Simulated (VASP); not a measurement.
# GaAs (F-43m) in VASP: a series of runs

Runs on GaAs. Level: PBE. Tasks: single point.

Everything below comes from runs of VASP 6.6.1. Logs are shortened: lines on timing, memory, paths and dates and some standing lists are left out, and cuts for length are marked.

## (1) The cell of the first run

It takes space group F-43m (No. 216, cubic). Conventional cell: a = 5.567 Å, b = 5.567 Å, c = 5.567 Å, α = 90.00°, β = 90.00°, γ = 90.00°. Within 3.2 Å of Ga (site symmetry -43m) lie 4 As at 2.41 Å. As (site symmetry -43m) has 4 Ga at 2.41 Å within 3.2 Å.

## (2) Single point, PBE (21.57 Å³/atom)

INCAR

```
PREC = Accurate ; ENCUT = 500
EDIFF = 1E-6 ; ISMEAR = 0
SIGMA = 0.01 ; LREAL = F
LASPH = T ; NELM = 120
ALGO = Normal ; ISIF = 2
LWAVE = F ; LCHARG = T
GGA = PE ; LELF = T
LVHAR = T ; NBANDS = 16
GGA_COMPAT = F
```

KPOINTS

```
regular mesh
0
Gamma
  10 10 10
```

POSCAR

```
GaAs
1.0
    0.0000000000      2.7836688853      2.7836688853
    2.7836688853      0.0000000000      2.7836688853
    2.7836688853      2.7836688853      0.0000000000
Ga As
1 1
Direct
    0.0000000000      0.0000000000      0.0000000000
    0.2500000000      0.2500000000      0.2500000000
```

Potentials or basis: VASP PAW PBE potentials, release 64 (Ga_d, As).

Run with:

```console
$ cat potpaw_PBE.64/Ga_d/POTCAR potpaw_PBE.64/As/POTCAR > POTCAR
$ mpirun -np 1 vasp_std > vasp.out
```

OUTCAR:

```text
PREC = Accurate
   ENCUT = 500
   EDIFF = 1E-6
   ISMEAR = 0
   LREAL = F
   LASPH = T
   NELM = 120
   ISIF = 2
   GGA = PE

 ion  position               nearest neighbor table
   1  0.000  0.000  0.000-   2 2.41   2 2.41   2 2.41   2 2.41
   2  0.250  0.250  0.250-   1 2.41   1 2.41   1 2.41   1 2.41

  LATTYP: Found a face centered cubic cell.
 ALAT       =     5.5673377706

  Lattice vectors:

 A1 = (   0.0000000000,   2.7836688853,   2.7836688853)
 A2 = (   2.7836688853,   0.0000000000,   2.7836688853)
 A3 = (   2.7836688853,   2.7836688853,   0.0000000000)

Analysis of symmetry for initial positions (statically):
=====================================================================
 Subroutine PRICEL returns:
 Original cell was already a primitive cell.

 Routine SETGRP: Setting up the symmetry group for a
 face centered cubic supercell.

 Subroutine GETGRP returns: Found 24 space group operations
 (whereof 24 operations were pure point group operations)
 out of a pool of 48 trial point group operations.

The static configuration has the point symmetry T_d .

Analysis of symmetry for dynamics (positions and initial velocities):
=====================================================================
 Subroutine PRICEL returns:
 Original cell was already a primitive cell.

 Routine SETGRP: Setting up the symmetry group for a
 face centered cubic supercell.

 Subroutine GETGRP returns: Found 24 space group operations
 (whereof 24 operations were pure point group operations)
 out of a pool of 48 trial point group operations.

The dynamic configuration has the point symmetry T_d .

 Subroutine INISYM returns: Found 24 space group operations
 (whereof 24 operations are pure point group operations),
 and found     1 'primitive' translations

----------------------------------------------------------------------------------------

                                     Primitive cell

  volume of cell :      43.1403

  direct lattice vectors                    reciprocal lattice vectors
     0.000000000  2.783668885  2.783668885    -0.179619064  0.179619064  0.179619064
     2.783668885  0.000000000  2.783668885     0.179619064 -0.179619064  0.179619064
     2.783668885  2.783668885  0.000000000     0.179619064  0.179619064 -0.179619064

  length of vectors
     3.936702291  3.936702291  3.936702291     0.311109345  0.311109345  0.311109345

  position of ions in fractional coordinates (direct lattice)
     0.000000000  0.000000000  0.000000000
     0.250000000  0.250000000  0.250000000

  ion indices of the primitive-cell ions
   primitive index   ion index
                 1           1
                 2           2

----------------------------------------------------------------------------------------

 KPOINTS: regular mesh

Automatic generation of k-mesh.
 Grid dimensions read from file:
 generate k-points for:   10   10   10

 Generating k-lattice:

  Cartesian coordinates                     Fractional coordinates (reciprocal lattice)
    -0.017961906  0.017961906  0.017961906     0.100000000  0.000000000  0.000000000
     0.017961906 -0.017961906  0.017961906     0.000000000  0.100000000  0.000000000
     0.017961906  0.017961906 -0.017961906     0.000000000  0.000000000  0.100000000

  Length of vectors
     0.031110935  0.031110935  0.031110935

  Shift w.r.t. Gamma in fractional coordinates (k-lattice)
     0.000000000  0.000000000  0.000000000

 Subroutine IBZKPT returns following result:
 ===========================================

 Found     47 irreducible k-points:

 Following reciprocal coordinates:
            Coordinates               Weight
  0.000000  0.000000  0.000000      1.000000
  0.100000  0.000000  0.000000      8.000000
  0.200000  0.000000  0.000000      8.000000
  0.300000  0.000000  0.000000      8.000000
  0.400000  0.000000  0.000000      8.000000
  0.500000  0.000000  0.000000      4.000000
[... 16 lines left out ...]
  0.300000  0.300000  0.000000      6.000000
  0.400000  0.300000  0.000000     24.000000
 [... further k-points ...]
   k-points           NKPTS =     47   k-points in BZ     NKDIM =     47   number of bands    NBANDS=     16
   number of dos      NEDOS =    301   number of ions     NIONS =      2
   total plane-waves  NPLWV =  27000
   dimension x,y,z NGX =    30 NGY =   30 NGZ =   30
   dimension x,y,z NGXF=    60 NGYF=   60 NGZF=   60
   ions per type =               1   1
   NGX,Y,Z   is equivalent  to a cutoff of  12.67, 12.67, 12.67 a.u.
   NGXF,Y,Z  is equivalent  to a cutoff of  25.34, 25.34, 25.34 a.u.
 SYSTEM =  unknown system
   PREC   = accura    normal or accurate (medium, high low for compatibility)
   ISTART =      0    job   : 0-new  1-cont  2-samecut
   ICHARG =      2    charge: 1-file 2-atom 10-const
   ISPIN  =      1    spin polarized calculation?
   LNONCOLLINEAR =      F non collinear calculations
   LSORBIT =      F    spin-orbit coupling
   LASPH  =      T    aspherical Exc in radial PAW
   ENCUT  =  500.0 eV  36.75 Ry    6.06 a.u.   7.18  7.18  7.18*2*pi/ulx,y,z
   NELM   =    120;   NELMIN=  2; NELMDL= -5     # of ELM steps
   EDIFF  = 0.1E-05   stopping-criterion for ELM
   LREAL  =      F    real-space projection
   EDIFFG = 0.1E-04   stopping-criterion for IOM
   NSW    =      0    number of steps for IOM
   IBRION =     -1    ionic relax: 0-MD 1-quasi-New 2-CG
   NFREE  =      0    steps in history (QN), initial steepest desc. (CG)
   ISIF   =      2    stress and relaxation
   ISYM   =      2    0-nonsym 1-usesym 2-fastsym
   POTIM  = 0.5000    time-step for ionic-motion
   TEBEG  =    0.0;   TEEND  =   0.0 temperature during run
   PSTRESS=    0.0 pullay stress
   NELECT =      18.0000    total number of electrons
   NUPDOWN=      -1.0000    fix difference up-down
   EMIN   =  10.00;   EMAX   =-10.00  energy-range for DOS
   EFERMI =   0.00;   METHOD = LEGACY
   ISMEAR =     0;   SIGMA  =   0.01  broadening in eV -4-tet -1-fermi 0-gaus
   EFERMI_NEDOS =   21; number of points for ismear=-14 and -15
   IALGO  =     38    algorithm
   IMIX   =      4    mixing-type and parameters
     AMIX     =   0.40;   BMIX     =  1.00
     AMIX_MAG =   1.60;   BMIX_MAG =  1.00
  volume/ion in A,a.u.               =      21.57       145.56
  Fermi-wavevector in a.u.,A,eV,Ry     =   1.223314  2.311729 20.361093  1.496498
  Thomas-Fermi vector in A             =   2.358430
   LORBIT       =      0    0 simple, 1 ext, 2 COOP (PROOUT), +10 PAW based schemes
   GGA     = PE    functional components
   LHFCALC =     F    Hartree Fock is set to
   AEXX    =    0.0000 exact exchange contribution
   IVDW    =     0    specifies the selected vdW correction
   LEPSILON=     F    determine dielectric tensor
   LRPA    =     F    only Hartree local field effects (RPA)
 non-spin polarized calculation
 Gauss-broadening in eV      SIGMA  =   0.01
  energy-cutoff  :      500.00
  volume of cell :       43.14
 maximum number of plane-waves:      1109
 NGX is ok and might be reduce to    30

 number of electron      18.0000014 magnetization

 Free energy of the ion-electron system (eV)
  ---------------------------------------------------
  ext. energy  EPLUGINS =         0.00000000
  ---------------------------------------------------
  free energy    TOTEN  =        -8.18257508 eV

  energy without entropy =       -8.18257508  energy(sigma->0) =       -8.18257508

 E-fermi :   4.4696     XC(G=0):  -9.7978

 val. band max:        4.3767355413   @ k =   0.0000   0.0000   0.0000
 cond. band min:       5.2514541614   @ k =   0.0000   0.0000   0.0000
 fundamental gap:      0.8747186200
 Fermi energy:         4.4695969197

 k-point     1 :       0.0000    0.0000    0.0000
  band No.  band energies     occupation
      1     -10.5207      2.00000
      2     -10.5207      2.00000
      3     -10.5207      2.00000
      4     -10.4294      2.00000
      5     -10.4294      2.00000
      6      -8.6916      2.00000
[... 8 lines left out ...]
     15      14.6145      0.00000
     16      14.6145      0.00000

 k-point     2 :       0.1000    0.0000    0.0000
  band No.  band energies     occupation
      1     -10.5320      2.00000
      2     -10.5180      2.00000
      3     -10.5180      2.00000
      4     -10.4296      2.00000
      5     -10.4296      2.00000
      6      -8.5654      2.00000
[... 8 lines left out ...]
     15      13.9041      0.00000
     16      13.9041      0.00000

 k-point     3 :       0.2000    0.0000    0.0000
  band No.  band energies     occupation
      1     -10.5589      2.00000
      2     -10.5113      2.00000
      3     -10.5113      2.00000
      4     -10.4296      2.00000
      5     -10.4296      2.00000
      6      -8.2034      2.00000
[... 8 lines left out ...]
     15      13.3943      0.00000
     16      13.5688      0.00000

 k-point     4 :       0.3000    0.0000    0.0000
  band No.  band energies     occupation
      1     -10.5881      2.00000
      2     -10.5042      2.00000
      3     -10.5042      2.00000
      4     -10.4283      2.00000
      5     -10.4283      2.00000
      6      -7.6598      2.00000
[... 8 lines left out ...]
     15      13.8028      0.00000
     16      13.8028      0.00000
[... 324 lines left out ...]
 k-point    22 :      -0.2000    0.2000    0.0000
  band No.  band energies     occupation
      1     -10.5956      2.00000
      2     -10.5001      2.00000
      3     -10.4982      2.00000
      4     -10.4331      2.00000
      5     -10.4273      2.00000
      6      -7.4739      2.00000
[... 8 lines left out ...]
     15      15.2272      0.00000
     16      16.0089      0.00000

 k-point    23 :       0.3000    0.3000    0.0000
  band No.  band energies     occupation
      1     -10.6154      2.00000
      2     -10.4837      2.00000
      3     -10.4837      2.00000
      4     -10.4487      2.00000
      5     -10.4197      2.00000
      6      -7.3041      2.00000
[... 8 lines left out ...]
     15      16.0816      0.00000
     16      17.1731      0.00000

 k-point    24 :       0.4000    0.3000    0.0000
  band No.  band energies     occupation
      1     -10.6293      2.00000
      2     -10.4785      2.00000
      3     -10.4767      2.00000
      4     -10.4510      2.00000
      5     -10.4184      2.00000
      6      -6.8281      2.00000
[... 8 lines left out ...]
     15      16.8291      0.00000
     16      17.5634      0.00000

 [... further k-points ...]

------------------------ aborting loop because EDIFF is reached ----------------------------------------

  FORCE on cell =-STRESS in cart. coord.  units (eV):
  Direction    XX          YY          ZZ          XY          YZ          ZX
  --------------------------------------------------------------------------------------
  -------------------------------------------------------------------------------------
  Total        1.9862778      1.9862778      1.9862778     -0.0000000      0.0000000     -0.0000000
  in kB       73.7679729     73.7679729     73.7679729     -0.0000000      0.0000000     -0.0000000
  external PRESSURE =      73.7679729 kB  Pullay stress =       0.0000000 kB

 VOLUME and BASIS-vectors are now :
 -----------------------------------------------------------------------------
  energy-cutoff  :      500.00
  volume of cell :       43.14
      direct lattice vectors                 reciprocal lattice vectors
     0.000000000  2.783668885  2.783668885    -0.179619064  0.179619064  0.179619064
     2.783668885  0.000000000  2.783668885     0.179619064 -0.179619064  0.179619064
     2.783668885  2.783668885  0.000000000     0.179619064  0.179619064 -0.179619064

 POSITION                                       TOTAL-FORCE (eV/Angst)
 -----------------------------------------------------------------------------------
      0.00000      0.00000      0.00000         0.000000      0.000000      0.000000
      1.39183      1.39183      1.39183        -0.000000     -0.000000     -0.000000
 -----------------------------------------------------------------------------------
    total drift:                               -0.000000     -0.000000     -0.000000

  FREE ENERGIE OF THE ION-ELECTRON SYSTEM (eV)
  ---------------------------------------------------
  free  energy   TOTEN  =        -8.1825750843 eV

  energy  without entropy=       -8.1825750843  energy(sigma->0) =       -8.18257508
```

Run time: 23 s. Hardware: 1 thread of Intel Xeon 8481C, shared host; peak memory 0.19 GiB.

Results:

| Quantity | Value |
| --- | --- |
| Free energy | -8.1826 eV |
| Pressure | 7.4 GPa |
| Band gap on the k mesh | 0.87 eV |

Levels at points of the mesh, in eV from the valence-band top:
```
           k point  band 6  band 7  band 8  band 9  band 10  band 11  band 12  band 13
(0.00, 0.00, 0.00)  -13.07    0.00    0.00    0.00     0.87     3.74     3.74     3.74
(0.50, 0.00, 0.00)  -11.16   -6.90   -1.21   -1.21     1.13     4.65     4.65     7.79
(0.50, 0.50, 0.00)  -10.35   -7.04   -2.85   -2.85     1.37     1.62    10.54    10.54
```

Caveat: the cell stands under pressure. A k mesh can miss the band edges.

## (3) Single point, PBE (22.28 Å³/atom)

This run uses another cell than the first one, of 22.28 Å³/atom.

INCAR

```
PREC     = Accurate       # precision mode
ENCUT    = 500            # plane-wave cutoff, eV
EDIFF    = 1E-6           # SCF threshold, eV
ISMEAR   = 0              # smearing method
SIGMA    = 0.01           # smearing width, eV
LREAL    = False          # projectors in reciprocal space
LASPH    = True           # aspherical terms in the spheres
NELM     = 120            # most SCF steps
ALGO     = Normal         # electronic algorithm
ISIF     = 2              # what is computed and relaxed
LWAVE    = False          # write WAVECAR
LCHARG   = False          # write CHGCAR
GGA      = PE             # functional
NBANDS   = 16             # bands
GGA_COMPAT= False
```

KPOINTS

```
Automatic mesh
0
Gamma
  10 10 10
```

POSCAR

```
GaAs
1.0
    0.0000000000      2.8139285265      2.8139285265
    2.8139285265      0.0000000000      2.8139285265
    2.8139285265      2.8139285265      0.0000000000
Ga As
1 1
Direct
    0.0000000000      0.0000000000      0.0000000000
    0.2500000000      0.2500000000      0.2500000000
```

Potentials or basis: VASP PAW PBE potentials, release 64 (Ga_d, As).

Run with:

```console
$ cat potpaw_PBE.64/Ga_d/POTCAR potpaw_PBE.64/As/POTCAR > POTCAR
$ mpirun -np 1 vasp_std > vasp.out
```

Run time: 30 s. Hardware: 1 thread of Intel Xeon 8481C, shared host; peak memory 0.19 GiB.

It converged, with:

```yaml
Free_energy: -8.2353 eV
Pressure: 4.5 GPa
Band_gap_on_the_k_mesh: 0.62 eV
```

Levels at points of the mesh, in eV from the valence-band top:
| k point | band 5 | band 6 | band 7 | band 8 | band 9 | band 10 | band 11 | band 12 | band 13 | band 14 |
| --- | --- | --- | --- | --- | --- | --- | --- | --- | --- | --- |
| (0.00, 0.00, 0.00) | -14.75 | -12.83 | 0.00 | 0.00 | 0.00 | 0.62 | 3.73 | 3.73 | 3.73 | 7.63 |
| (0.50, 0.00, 0.00) | -14.75 | -11.02 | -6.71 | -1.16 | -1.16 | 1.04 | 4.64 | 4.64 | 7.77 | 10.51 |
| (0.50, 0.50, 0.00) | -14.74 | -10.26 | -6.88 | -2.73 | -2.73 | 1.44 | 1.65 | 10.28 | 10.28 | 11.11 |

Caveat: the cell stands under pressure; semilocal functionals underestimate gaps, and a narrow one can read as zero.

## (4) Single point, PBE (25.13 Å³/atom)

This run uses another cell than the first one, of 25.13 Å³/atom.

INCAR

```
PREC     = Accurate       # precision mode
ENCUT    = 500            # plane-wave cutoff, eV
EDIFF    = 1E-6           # SCF threshold, eV
ISMEAR   = 0              # smearing method
SIGMA    = 0.01           # smearing width, eV
LREAL    = F              # projectors in reciprocal space
LASPH    = T              # aspherical terms in the spheres
NELM     = 120            # most SCF steps
ALGO     = Normal         # electronic algorithm
ISIF     = 2              # what is computed and relaxed
LWAVE    = F              # write WAVECAR
LCHARG   = F              # write CHGCAR
GGA      = PE             # functional
NBANDS   = 16             # bands
GGA_COMPAT= F
```

KPOINTS is that of step 3.

POSCAR

```
GaAs
1.0
    0.0000000000      2.9289080168      2.9289080168
    2.9289080168      0.0000000000      2.9289080168
    2.9289080168      2.9289080168      0.0000000000
Ga As
1 1
Direct
    0.0000000000      0.0000000000      0.0000000000
    0.2500000000      0.2500000000      0.2500000000
```

Run with:

```console
$ cat potpaw_PBE.64/Ga_d/POTCAR potpaw_PBE.64/As/POTCAR > POTCAR
$ mpirun -np 1 vasp_std > vasp.out
```

It took 34 s on 1 thread of Intel Xeon 8481C, shared host; peak memory 0.19 GiB.

The run converged. Its results:

```yaml
Free_energy: -8.2494 eV
Pressure: -2.9 GPa
Band_gap_on_the_k_mesh: zero (filled and empty bands touch)
```

Levels at points of the mesh, in eV from the Fermi level:
| k point | band 6 | band 7 | band 8 | band 9 | band 10 | band 11 | band 12 | band 13 |
| --- | --- | --- | --- | --- | --- | --- | --- | --- |
| (0.00, 0.00, 0.00) | -12.02 | -0.25 | 0.00 | 0.00 | 0.00 | 3.69 | 3.69 | 3.69 |
| (0.50, 0.00, 0.00) | -10.56 | -6.11 | -0.99 | -0.99 | 0.72 | 4.58 | 4.58 | 7.60 |
| (0.50, 0.50, 0.00) | -9.96 | -6.36 | -2.33 | -2.33 | 1.65 | 1.68 | 9.34 | 9.34 |

Caveat: semilocal functionals underestimate gaps, and a narrow one can read as zero.

## (5) Overview

```tsv
cell	gap on the mesh (eV)	pressure (GPa)
a = 3.937 Å, angles 60.0°, 2 atoms	0.87	7.4
a = 3.979 Å, angles 60.0°, 2 atoms	0.62	4.5
a = 4.142 Å, angles 60.0°, 2 atoms	none	-2.9
```

Alike in all rows: task single point; level PBE; potentials or basis VASP PAW PBE potentials, release 64 (Ga_d, As); no spin polarisation; k mesh 10 × 10 × 10; cutoff (eV) 500; smearing gaussian 0.01 eV.

Caveats: the cell stands under pressure (at least some runs); semilocal functionals underestimate gaps, and a narrow one can read as zero (at least some runs).

Total energies depend on the potentials used, so only differences within one code and one set of settings carry meaning.

The gap in the log of VASP goes by the Fermi energy; the results here count the filled bands.